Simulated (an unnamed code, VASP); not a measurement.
**Ca3As2: VASP beside the unnamed code**

File INCAR:

```
SYSTEM = Ca3As2
PREC = Accurate
ENCUT = 520
EDIFF = 1E-6
ISMEAR = 0
SIGMA = 0.1
LREAL = .False.
LASPH = .True.
NELM = 80
ALGO = Normal
ISIF = 2
LWAVE = .False.
LCHARG = .False.
GGA = PE
NBANDS = 28
```

Contents of KPOINTS:

```
regular mesh
0
Gamma
  4 4 4
  0 0 0
```

POSCAR

```
Ca3As2
1.0
    2.5635140500     -4.7000051000      0.0000000000
    2.5635140500      4.7000051000      0.0000000000
    0.0000000000      0.0000000000      5.5109455500
Ca As
3 2
Direct
    0.1944050600      0.8055949400      0.5000000000
    0.8055949400      0.1944050600      0.5000000000
    0.0000000000      0.0000000000      0.0000000000
    0.5000000000      0.5000000000      0.5000000000
    0.0000000000      0.0000000000      0.5000000000
```

Input for the unnamed code:

```yaml
crystal:
  lattice:
    - [2.56351405, -4.7000051, 0.0]
    - [2.56351405, 4.7000051, 0.0]
    - [0.0, 0.0, 5.51094555]
  atoms:
    - { symbol: Ca, position: [0.19440506, 0.80559494, 0.5] }
    - { symbol: Ca, position: [0.80559494, 0.19440506, 0.5] }
    - { symbol: Ca, position: [0.0, 0.0, 0.0] }
    - { symbol: As, position: [0.5, 0.5, 0.5] }
    - { symbol: As, position: [0.0, 0.0, 0.5] }
basis:
  ecutwfc: 420
kpoints:
  mp_grid: { grid: [4, 4, 4] }
hamiltonian:
  xc: pbe
scf:
  occupations: { method: gaussian, width: 0.1 }
  lower_state_search: "off"
output:
  forces: true
  stress: true
  eigenvalues: true
```

Alike in both runs: task single point; functional PBE; k mesh 4 × 4 × 4; occupations gaussian, width 0.1 eV; no spin polarisation.

|  | VASP | unnamed code |
| --- | --- | --- |
| version | VASP 6.6.1 | unnamed code |
| potentials or method | VASP PAW PBE potentials, release 64 (Ca_sv, As) | scalar-relativistic, plane waves, PAW |
| plane-wave cutoff (eV) | 520 | 420 |
| valence electrons in the cell | 40 | 60 |

The unnamed code gave:

- gap on the k mesh at the Fermi level (eV): none
- rms of the force components (eV/Å): 7.928

**Question.** Which values does VASP return?

**Answer.** gap on the k mesh at the Fermi level (eV): none; rms of the force components (eV/Å): 8.129.

Atom by atom the forces differ by 0.201 eV/Å (rms over components). A gap of «none» marks a metal or a gap that the smearing closes. With one functional, cell and mesh, what is left measures potentials, basis and numerics. VASP's potentials hold 40 valence electrons a cell and the unnamed code's 60, so a difference there can come from the potentials and not from the codes.

How long it took:

- unnamed code: 4.7 s of wall time on 1 thread of an AMD EPYC 7R13 (Zen 3), started by `dft run input.yaml --threads 1 --pin off --max-ram 2560MiB --backend cpu --events-out ev --progress --plain --runs-dir out`.

Each run was timed once on a host shared with other jobs, which can slow it. A time includes anything else that the run computed. The unnamed code was a development build.
